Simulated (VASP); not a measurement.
# Ta: single point with PBEsol

The system is Ta.

```
CELL_PARAMETERS angstrom
-1.67671 1.67671 1.67671
1.67671 -1.67671 1.67671
1.67671 1.67671 -1.67671
ATOMIC_POSITIONS crystal
Ta 0.00000 0.00000 0.00000
```

| Quantity | Value |
| --- | --- |
| Program | VASP 6.6.1 |
| Task | single point |
| Functional | PBEsol |
| Potentials or basis | VASP PAW PBE potentials, release 64 (Ta_pv) |
| Cutoff | 500 eV |
| k mesh | 14 × 14 × 14 |
| Occupations | fermi-dirac, width 0.05 eV |
| Spin | no spin polarisation |

The pressure is -12.1 GPa and the band gap on the k mesh is zero (an odd number of electrons rules out a gap without spin polarisation).

Levels at points of the mesh, in eV from the Fermi level:
```
           k point  band 1  band 2  band 3  band 4  band 5  band 6  band 7  band 8  band 9  band 10
(0.00, 0.00, 0.00)  -33.22  -33.22  -33.22   -7.76    0.71    0.71    0.71    3.82    3.82    14.49
(0.50, 0.00, 0.00)  -34.23  -33.55  -33.22   -4.20   -1.43    1.41    3.67    4.64    7.36    10.97
(0.50, 0.50, 0.50)  -33.93  -33.93  -33.93   -3.56   -3.56    6.46    6.46    6.46    8.24     8.24
```

Run time: 15 s on 1 thread of Intel Xeon 8481C, on a shared host, peak memory 0.15 GiB.

Caveat: the cell stands under tension; the PAW data sets were made with another functional, which shifts forces and pressure a little; spin-orbit coupling is left out, which moves the levels of the heavy elements.
